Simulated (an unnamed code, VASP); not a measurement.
## As in VASP and in the unnamed code

```xyz
2
Lattice="0.0000 2.8264 2.8264 2.8264 0.0000 2.8264 2.8264 2.8264 0.0000" Properties=species:S:1:pos:R:3 pbc="T T T"
As    2.8264    2.8264    2.8264
As    4.2396    4.2396    4.2396
```

Alike in both runs: task relaxation of cell and atoms; functional PBE; k mesh 6 × 6 × 6; occupations gaussian, width 0.1 eV; no spin polarisation.

|  | VASP | unnamed code |
| --- | --- | --- |
| version | VASP 6.6.1 | unnamed code |
| potentials or method | VASP PAW PBE potentials, release 64 (As), cutoff 600 eV | scalar-relativistic, plane waves, PAW |
| valence electrons in the cell | 10 | 30 |

|  | VASP | unnamed code | unnamed code less VASP |
| --- | --- | --- | --- |
| gap on the k mesh at the Fermi level, each at its own relaxed structure (eV) | none | none | - |
| relaxed volume (Å³/atom) | 28.86 | 28.77 | -0.088 |
| relaxed cell length with the largest relative difference (Å) | 4.338 | 4.334 | -0.0044 |

A gap of «none» marks a metal or a gap that the smearing closes. VASP's potentials hold 10 valence electrons a cell and the unnamed code's 30, so a difference there can come from the potentials and not from the codes.

Noted on VASP's run: the volume moved by over 15 %.
